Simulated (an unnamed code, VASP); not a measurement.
## Rh: VASP beside the unnamed code

```
Rh
1.0
     0.00000    1.87762    1.87762
     1.87762    0.00000    1.87762
     1.87762    1.87762    0.00000
Rh
1
Direct
  0.00000 0.00000 0.00000
```

Alike in both runs: task single point; functional LDA; k mesh 14 × 14 × 14; occupations fermi-dirac, width 0.6 eV; no spin polarisation.

```csv
,VASP,unnamed code
version,VASP 6.6.1,unnamed code
potentials or method,"VASP PAW LDA potentials, release 64 (Rh_sv_GW), cutoff 530 eV","plane waves (420 eV) with PAW, scalar-relativistic"
valence electrons in the cell,17,17
```

|  | VASP | unnamed code | unnamed code less VASP |
| --- | --- | --- | --- |
| pressure (GPa) | 9.6 | 11.6 | +1.99 |

LDA's correlation is that of Perdew and Zunger in VASP and of Perdew and Wang (1992) in the unnamed code.

Run times:

|  | VASP | unnamed code |
| --- | --- | --- |
| wall time | not given | 0.78 s |
| run on | 1 core | 2 threads |
| processor | Intel Xeon Platinum 8259CL (Skylake/Cascade Lake) | Intel Xeon Platinum 8259CL (Skylake/Cascade Lake) |
| launch command | `mpirun -np 1 vasp_std > vasp.out` | `dft run input.yaml --threads 2 --pin off --max-ram 5120MiB --backend cpu --events-out ev --progress --plain --runs-dir out` |

Each time is that of a single run on a host shared with other jobs, which can slow it. A run may also have computed things that aren't shown. The unnamed code was a development build. These times show the scale of the cost.
